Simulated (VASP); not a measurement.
Here is a VASP 6.6.1 calculation.

File INCAR:

```
SYSTEM = Be
ALGO = Normal
EDIFF = 1E-6
ENCUT = 600
GGA = PS
GGA_COMPAT = .False.
ISIF = 2
ISMEAR = 0
LASPH = .True.
LCHARG = .True.
LELF = .True.
LREAL = .False.
LVHAR = .True.
LWAVE = .False.
NBANDS = 9
NELM = 120
PREC = Accurate
SIGMA = 0.1
```

The input KPOINTS:

```
k-points
0
Gamma
  21 21 12
  0 0 0
```

Contents of POSCAR:

```
Be
1.0
    2.2547857884      0.0000000000      0.0000000000
   -1.1273928942      1.9527017728      0.0000000000
    0.0000000000      0.0000000000      3.5579465303
Be
2
Direct
    0.3333333333      0.6666666667      0.2500000000
    0.6666666667      0.3333333333      0.7500000000
```

Potentials or basis: VASP PAW PBE potentials, release 64 (Be).

Run with:

```console
$ cat potpaw_PBE.64/Be/POTCAR > POTCAR
$ mpirun -np 1 vasp_std > vasp.out
```

**Question.** Estimate the pressure.

**Answer.** 0.4 GPa.

**Question.** Predict the band gap on the k mesh.

**Answer.** Zero (bands 2 and 3 overlap by 2.09 eV).

Caveat: the PAW data sets were made with another functional, which shifts forces and pressure a little.

Cost: the PBEsol single point behind this (2 atoms in its input) took 22 s (wall time) on one MPI rank of Intel Xeon (Emerald Rapids). The host was shared, so the time is rough.
